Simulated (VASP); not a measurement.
Wanted: the native input for a VASP 6.6.1 run.

| Quantity | Value |
| --- | --- |
| Task | single point |
| Functional | r2SCAN |
| Potentials or basis | VASP PAW PBE potentials, release 64 (B, P) |
| Cutoff | 520 eV |
| k mesh | 10 × 10 × 10 |
| Occupations | gaussian, width 0.01 eV |
| Spin | no spin polarisation |
| Dipole correction | no |
| Further INCAR settings | ALGO = Normal; EDIFF = 1e-06; NBANDS = 11 |

Crystal: BP.

```
CELL_PARAMETERS angstrom
-0.08741 2.29432 2.29432
2.29432 -0.08741 2.29432
2.29432 2.29432 -0.08741
ATOMIC_POSITIONS crystal
B 0.99886 0.99886 0.99886
P 0.25114 0.25114 0.25114
```

This cell differs from its parent crystal: epitaxial 111 strain +5.0%.

The input as run:

POSCAR

```
BP
1.0
   -0.0874149876      2.2943164744      2.2943164744
    2.2943164744     -0.0874149876      2.2943164744
    2.2943164744      2.2943164744     -0.0874149876
B P
1 1
Direct
   -0.0011357198     -0.0011357198     -0.0011357198
    0.2511357198      0.2511357198      0.2511357198
```

INCAR.step1

```
PREC     = Accurate       # precision mode
ENCUT    = 520            # plane-wave cutoff, eV
ISMEAR   = 0              # smearing method
SIGMA    = 0.01           # smearing width, eV
LREAL    = False          # projectors in reciprocal space
LASPH    = True           # aspherical terms in the spheres
NELM     = 80             # most SCF steps
NBANDS   = 11             # bands
GGA      = PE             # functional
ALGO     = Normal         # electronic algorithm
EDIFF    = 1E-4           # SCF threshold, eV
LWAVE    = True           # write WAVECAR
LCHARG   = False          # write CHGCAR
```

INCAR.step2

```
PREC     = Accurate       # precision mode
ENCUT    = 520            # plane-wave cutoff, eV
EDIFF    = 1E-6           # SCF threshold, eV
ISMEAR   = 0              # smearing method
SIGMA    = 0.01           # smearing width, eV
LREAL    = False          # projectors in reciprocal space
LASPH    = True           # aspherical terms in the spheres
NELM     = 80             # most SCF steps
ALGO     = Normal         # electronic algorithm
ISIF     = 2              # what is computed and relaxed
LWAVE    = False          # write WAVECAR
LCHARG   = False          # write CHGCAR
METAGGA  = R2SCAN         # meta-GGA
LMIXTAU  = True         
NBANDS   = 11             # bands
ISTART   = 1
```

KPOINTS

```
Automatic mesh
0
Gamma
  10 10 10
```

Potentials or basis: VASP PAW PBE potentials, release 64 (B, P).

Run with:

```sh
$ cat potpaw_PBE.64/B/POTCAR potpaw_PBE.64/P/POTCAR > POTCAR
$ cp INCAR.step1 INCAR
$ mpirun -np 1 vasp_std > vasp.out
$ cp INCAR.step2 INCAR
$ mpirun -np 1 vasp_std > vasp.out
```

Results of the run:

The pressure is -12.8 GPa, the largest force is 0.004 eV/Å and the band gap on the k mesh is 1.27 eV (least direct gap 3.05 eV).

Caveat: the cell differs from its parent crystal (epitaxial 111 strain +5.0%); the cell stands under tension; the PAW data sets were made with another functional, which shifts forces and pressure a little.

Run time: 45 s on 1 thread of Intel(R) Xeon(R) Platinum 8488C (Sapphire Rapids), with other jobs on the host, peak memory 0.15 GiB.
